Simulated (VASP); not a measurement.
# Fe2Si (I4/mmm) in VASP: single point with r2SCAN

Aim: the single point of Fe2Si with r2SCAN.

Everything below comes from runs of VASP 6.6.1. Logs are shortened: lines on timing, memory, paths and dates and some standing lists are left out, and cuts for length are marked.

### 1 The cell of the first run

It takes space group I4/mmm (No. 139, tetragonal). Conventional cell: a = 2.695 Å, b = 2.695 Å, c = 8.905 Å, α = 90.00°, β = 90.00°, γ = 90.00°. Within 3.1 Å of Fe (site symmetry 4mm) lie 5 Si at 2.38 to 3.02 Å and 9 Fe at 2.49 to 2.86 Å. Within 3.1 Å of Si (site symmetry 4/mmm) lie 10 Fe at 2.38 to 3.02 Å and 4 Si at 2.69 Å.

### 2 Single point, r2SCAN

POSCAR reads:

```
Fe2Si
1.0
   -1.3474840000      1.3474840000      4.4525680000
    1.3474840000     -1.3474840000      4.4525680000
    1.3474840000      1.3474840000     -4.4525680000
Fe Si
2 1
Direct
    0.3396320000      0.3396320000      0.0000000000
    0.6603680000      0.6603680000      0.0000000000
    0.0000000000      0.0000000000      0.0000000000
```

INCAR.step1 reads:

```
SYSTEM = Fe2Si
PREC     = Accurate       ! precision mode
ENCUT    = 520            ! plane-wave cutoff, eV
ISMEAR   = 0              ! smearing method
SIGMA    = 0.1            ! smearing width, eV
LREAL    = .FALSE.        ! projectors in reciprocal space
LASPH    = .TRUE.         ! aspherical terms in the spheres
NELM     = 100            ! most SCF steps
NBANDS   = 17             ! bands
GGA      = PE             ! functional
ALGO     = Normal         ! electronic algorithm
EDIFF    = 1E-4           ! SCF threshold, eV
LWAVE    = .TRUE.         ! write WAVECAR
LCHARG   = .FALSE.        ! write CHGCAR
```

INCAR.step2 reads:

```
SYSTEM = Fe2Si
PREC     = Accurate       ! precision mode
ENCUT    = 520            ! plane-wave cutoff, eV
EDIFF    = 1E-7           ! SCF threshold, eV
ISMEAR   = 0              ! smearing method
SIGMA    = 0.1            ! smearing width, eV
LREAL    = .FALSE.        ! projectors in reciprocal space
LASPH    = .TRUE.         ! aspherical terms in the spheres
NELM     = 100            ! most SCF steps
ALGO     = Normal         ! electronic algorithm
ISIF     = 2              ! what is computed and relaxed
LWAVE    = .FALSE.        ! write WAVECAR
LCHARG   = .TRUE.         ! write CHGCAR
METAGGA  = R2SCAN         ! meta-GGA
LMIXTAU  = .TRUE.       
LELF     = .TRUE.         ! ELF
LVHAR    = .TRUE.       
NBANDS   = 17             ! bands
ISTART   = 1
```

KPOINTS reads:

```
regular mesh
0
G
  22 22 22
  0 0 0
```

Potentials or basis: VASP PAW PBE potentials, release 64 (Fe, Si).

The run is started by

```console
> cat potpaw_PBE.64/Fe/POTCAR potpaw_PBE.64/Si/POTCAR > POTCAR
> cp INCAR.step1 INCAR
> mpirun -np 1 vasp_std > vasp.out
> cp INCAR.step2 INCAR
> mpirun -np 1 vasp_std > vasp.out
```

OUTCAR:

```text
SYSTEM = Fe2Si
   PREC = Accurate
   ENCUT = 520
   EDIFF = 1E-7
   ISMEAR = 0
   LREAL = .FALSE.
   LASPH = .TRUE.
   NELM = 100
   ISIF = 2
   METAGGA = R2SCAN
   ISTART = 1

 ion  position               nearest neighbor table
   1  0.340  0.340  0.000-   3 2.38   3 2.38   3 2.38   3 2.38   2 2.49   2 2.49   2 2.49   2 2.49
                             2 2.86   3 3.02
   2  0.660  0.660  0.000-   3 2.38   3 2.38   3 2.38   3 2.38   1 2.49   1 2.49   1 2.49   1 2.49
                             1 2.86   3 3.02
   3  0.000  0.000  0.000-   2 2.38   2 2.38   2 2.38   1 2.38   2 2.38   1 2.38   1 2.38   1 2.38
                             1 3.02   2 3.02

  LATTYP: Found a body centered tetragonal cell.
 ALAT       =     2.6949680000
 C/A-ratio  =     3.3043568606

  Lattice vectors:

 A1 = (  -1.3474840000,   1.3474840000,   4.4525680000)
 A2 = (   1.3474840000,  -1.3474840000,   4.4525680000)
 A3 = (   1.3474840000,   1.3474840000,  -4.4525680000)

Analysis of symmetry for initial positions (statically):
=====================================================================
 Subroutine PRICEL returns:
 Original cell was already a primitive cell.

 Routine SETGRP: Setting up the symmetry group for a
 body centered tetragonal supercell.

 Subroutine GETGRP returns: Found 16 space group operations
 (whereof 16 operations were pure point group operations)
 out of a pool of 16 trial point group operations.

The static configuration has the point symmetry D_4h.

Analysis of symmetry for dynamics (positions and initial velocities):
=====================================================================
 Subroutine PRICEL returns:
 Original cell was already a primitive cell.

 Routine SETGRP: Setting up the symmetry group for a
 body centered tetragonal supercell.

 Subroutine GETGRP returns: Found 16 space group operations
 (whereof 16 operations were pure point group operations)
 out of a pool of 16 trial point group operations.

The dynamic configuration has the point symmetry D_4h.

 Subroutine INISYM returns: Found 16 space group operations
 (whereof 16 operations are pure point group operations),
 and found     1 'primitive' translations

----------------------------------------------------------------------------------------

                                     Primitive cell

  volume of cell :      32.3383

  direct lattice vectors                    reciprocal lattice vectors
    -1.347484000  1.347484000  4.452568000     0.000000000  0.371061920  0.112294748
     1.347484000 -1.347484000  4.452568000     0.371061920  0.000000000  0.112294748
     1.347484000  1.347484000 -4.452568000     0.371061920  0.371061920  0.000000000

  length of vectors
     4.843220835  4.843220835  4.843220835     0.387681646  0.387681646  0.524760800

  position of ions in fractional coordinates (direct lattice)
     0.339632000  0.339632000  0.000000000
     0.660368000  0.660368000  0.000000000
     0.000000000  0.000000000  0.000000000

  ion indices of the primitive-cell ions
   primitive index   ion index
                 1           1
                 2           2
                 3           3

----------------------------------------------------------------------------------------

 KPOINTS: regular mesh

Automatic generation of k-mesh.
 Grid dimensions read from file:
 generate k-points for:   22   22   22

 Generating k-lattice:

  Cartesian coordinates                     Fractional coordinates (reciprocal lattice)
     0.000000000  0.016866451  0.005104307     0.045454545 -0.000000000  0.000000000
     0.016866451  0.000000000  0.005104307    -0.000000000  0.045454545  0.000000000
     0.016866451  0.016866451  0.000000000     0.000000000  0.000000000  0.045454545

  Length of vectors
     0.017621893  0.017621893  0.023852764

  Shift w.r.t. Gamma in fractional coordinates (k-lattice)
     0.000000000  0.000000000  0.000000000

 Subroutine IBZKPT returns following result:
 ===========================================

 Found    834 irreducible k-points:

 Following reciprocal coordinates:
            Coordinates               Weight
  0.000000  0.000000  0.000000      1.000000
  0.045455 -0.000000  0.000000      8.000000
  0.090909 -0.000000  0.000000      8.000000
  0.136364  0.000000  0.000000      8.000000
  0.181818 -0.000000  0.000000      8.000000
  0.227273 -0.000000  0.000000      8.000000
[... 16 lines left out ...]
  0.500000  0.045455  0.000000     16.000000
 -0.454545  0.045455  0.000000     16.000000
 [... further k-points ...]
   k-points           NKPTS =    834   k-points in BZ     NKDIM =    834   number of bands    NBANDS=     17
   number of dos      NEDOS =    301   number of ions     NIONS =      3
   total plane-waves  NPLWV =  46656
   dimension x,y,z NGX =    36 NGY =   36 NGZ =   36
   dimension x,y,z NGXF=    72 NGYF=   72 NGZF=   72
   ions per type =               2   1
   NGX,Y,Z   is equivalent  to a cutoff of  12.36, 12.36, 12.36 a.u.
   NGXF,Y,Z  is equivalent  to a cutoff of  24.71, 24.71, 24.71 a.u.
 SYSTEM =  Fe2Si
   PREC   = accura    normal or accurate (medium, high low for compatibility)
   ISTART =      1    job   : 0-new  1-cont  2-samecut
   ICHARG =      0    charge: 1-file 2-atom 10-const
   ISPIN  =      1    spin polarized calculation?
   LNONCOLLINEAR =      F non collinear calculations
   LSORBIT =      F    spin-orbit coupling
   LASPH  =      T    aspherical Exc in radial PAW
   ENCUT  =  520.0 eV  38.22 Ry    6.18 a.u.   9.01  9.01  9.01*2*pi/ulx,y,z
   NELM   =    100;   NELMIN=  2; NELMDL=  0     # of ELM steps
   EDIFF  = 0.1E-06   stopping-criterion for ELM
   LREAL  =      F    real-space projection
   EDIFFG = 0.1E-05   stopping-criterion for IOM
   NSW    =      0    number of steps for IOM
   IBRION =     -1    ionic relax: 0-MD 1-quasi-New 2-CG
   NFREE  =      0    steps in history (QN), initial steepest desc. (CG)
   ISIF   =      2    stress and relaxation
   ISYM   =      2    0-nonsym 1-usesym 2-fastsym
   POTIM  = 0.5000    time-step for ionic-motion
   TEBEG  =    0.0;   TEEND  =   0.0 temperature during run
   PSTRESS=    0.0 pullay stress
   NELECT =      20.0000    total number of electrons
   NUPDOWN=      -1.0000    fix difference up-down
   EMIN   =  10.00;   EMAX   =-10.00  energy-range for DOS
   EFERMI =   0.00;   METHOD = LEGACY
   ISMEAR =     0;   SIGMA  =   0.10  broadening in eV -4-tet -1-fermi 0-gaus
   EFERMI_NEDOS =   21; number of points for ismear=-14 and -15
   IALGO  =     38    algorithm
   IMIX   =      4    mixing-type and parameters
     AMIX     =   0.40;   BMIX     =  1.00
     AMIX_MAG =   1.60;   BMIX_MAG =  1.00
  volume/ion in A,a.u.               =      10.78        72.74
  Fermi-wavevector in a.u.,A,eV,Ry     =   1.394801  2.635792 26.469722  1.945470
  Thomas-Fermi vector in A             =   2.518315
   LORBIT       =      0    0 simple, 1 ext, 2 COOP (PROOUT), +10 PAW based schemes
   METAGGA = R2SCAN    functional components
   LHFCALC =     F    Hartree Fock is set to
   AEXX    =    0.0000 exact exchange contribution
   IVDW    =     0    specifies the selected vdW correction
   LEPSILON=     F    determine dielectric tensor
   LRPA    =     F    only Hartree local field effects (RPA)
 non-spin polarized calculation
 Gauss-broadening in eV      SIGMA  =   0.10
  energy-cutoff  :      520.00
  volume of cell :       32.34
 maximum number of plane-waves:       887
   NGX = 17   NGY = 17   NGZ = 17

 number of electron      20.0000002 magnetization

 Free energy of the ion-electron system (eV)
  ---------------------------------------------------
  ext. energy  EPLUGINS =         0.00000000
  ---------------------------------------------------
  free energy    TOTEN  =       -36.97826112 eV

  energy without entropy =      -36.95319591  energy(sigma->0) =      -36.96572852

 E-fermi :   8.9279     XC(G=0): -14.1702

 val. band max:        8.9275863423   @ k =  -0.0909   0.4545   0.0909
 cond. band min:       8.9280244253   @ k =  -0.3182  -0.3636   0.1364
 fundamental gap:      0.0004380829
 Fermi energy:         8.9279255181

 k-point     1 :       0.0000    0.0000    0.0000
  band No.  band energies     occupation
      1      -4.7195      2.00000
      2       2.4960      2.00000
      3       4.6528      2.00000
      4       5.6206      2.00000
      5       6.7742      2.00000
      6       7.5327      2.00000
[... 9 lines left out ...]
     16      17.1350      0.00000
     17      21.0362      0.00000

 k-point     2 :       0.0455   -0.0000    0.0000
  band No.  band energies     occupation
      1      -4.6730      2.00000
      2       2.5161      2.00000
      3       4.6793      2.00000
      4       5.6300      2.00000
      5       6.7076      2.00000
      6       7.5032      2.00000
[... 9 lines left out ...]
     16      17.8428      0.00000
     17      20.6625      0.00000

 k-point     3 :       0.0909   -0.0000    0.0000
  band No.  band energies     occupation
      1      -4.5342      2.00000
      2       2.5767      2.00000
      3       4.7527      2.00000
      4       5.6543      2.00000
      5       6.5129      2.00000
      6       7.4407      2.00000
[... 9 lines left out ...]
     16      18.4791      0.00000
     17      19.7645      0.00000

 k-point     4 :       0.1364    0.0000    0.0000
  band No.  band energies     occupation
      1      -4.3049      2.00000
      2       2.6778      2.00000
      3       4.8512      2.00000
      4       5.6743      2.00000
      5       6.2315      2.00000
      6       7.3716      2.00000
[... 9 lines left out ...]
     16      18.5427      0.00000
     17      19.0041      0.00000
[... 343 lines left out ...]
      1      -0.7113      2.00000
      2       1.4342      2.00000
      3       4.6020      2.00000
      4       5.3572      2.00000
      5       6.1693      2.00000
      6       6.8987      2.00000
[... 9 lines left out ...]
     16      18.2628      0.00000
     17      18.6343      0.00000

 k-point    23 :       0.5000    0.0455    0.0000
  band No.  band energies     occupation
      1      -0.4182      2.00000
      2       1.1159      2.00000
      3       4.8169      2.00000
      4       5.2168      2.00000
      5       6.1734      2.00000
      6       6.9064      2.00000
[... 9 lines left out ...]
     16      18.2140      0.00000
     17      18.6096      0.00000

 k-point    24 :      -0.4545    0.0455    0.0000
  band No.  band energies     occupation
      1      -0.7400      2.00000
      2       1.4416      2.00000
      3       4.7052      2.00000
      4       5.3199      2.00000
      5       6.1622      2.00000
      6       6.8796      2.00000
[... 9 lines left out ...]
     16      18.3158      0.00000
     17      18.9990      0.00000

 [... further k-points ...]

------------------------ aborting loop because EDIFF is reached ----------------------------------------

  FORCE on cell =-STRESS in cart. coord.  units (eV):
  Direction    XX          YY          ZZ          XY          YZ          ZX
  --------------------------------------------------------------------------------------
  -------------------------------------------------------------------------------------
  Total       -1.9714346     -1.9714346     -3.6737213      0.0000000     -0.0000000     -0.0000000
  in kB      -97.6731439    -97.6731439   -182.0115734      0.0000000     -0.0000000     -0.0000000
  external PRESSURE =    -125.7859537 kB  Pullay stress =       0.0000000 kB

 VOLUME and BASIS-vectors are now :
 -----------------------------------------------------------------------------
  energy-cutoff  :      520.00
  volume of cell :       32.34
      direct lattice vectors                 reciprocal lattice vectors
    -1.347484000  1.347484000  4.452568000     0.000000000  0.371061920  0.112294748
     1.347484000 -1.347484000  4.452568000     0.371061920  0.000000000  0.112294748
     1.347484000  1.347484000 -4.452568000     0.371061920  0.371061920  0.000000000

 POSITION                                       TOTAL-FORCE (eV/Angst)
 -----------------------------------------------------------------------------------
      0.00000      0.00000      3.02447         0.000000      0.000000      0.742379
      0.00000      0.00000      5.88067        -0.000000     -0.000000     -0.742379
      0.00000      0.00000      0.00000        -0.000000     -0.000000     -0.000000
 -----------------------------------------------------------------------------------
    total drift:                               -0.000000     -0.000000      0.000000

  FREE ENERGIE OF THE ION-ELECTRON SYSTEM (eV)
  ---------------------------------------------------
  free  energy   TOTEN  =       -36.9782611241 eV

  energy  without entropy=      -36.9531959140  energy(sigma->0) =      -36.96572852
```

It took 24 min on 1 thread of Intel Xeon 6975P-C (Granite Rapids), shared host; peak memory 0.58 GiB.

What came out:

```
Free energy            : -36.9783 eV
Pressure               : -12.6 GPa
Largest force          : 0.742 eV/Å
Band gap on the k mesh : zero (bands 10 and 11 overlap by 1.09 eV)
```

Forces on the atoms (eV/Å):
```
Fe   0.000  0.000  0.742
Fe   0.000  0.000 -0.742
Si   0.000  0.000  0.000
```

Caveat: the stress differs along the axes, from -18 to -10 GPa; the PAW data sets were made with another functional, which shifts forces and pressure a little; the run has no spin polarisation.
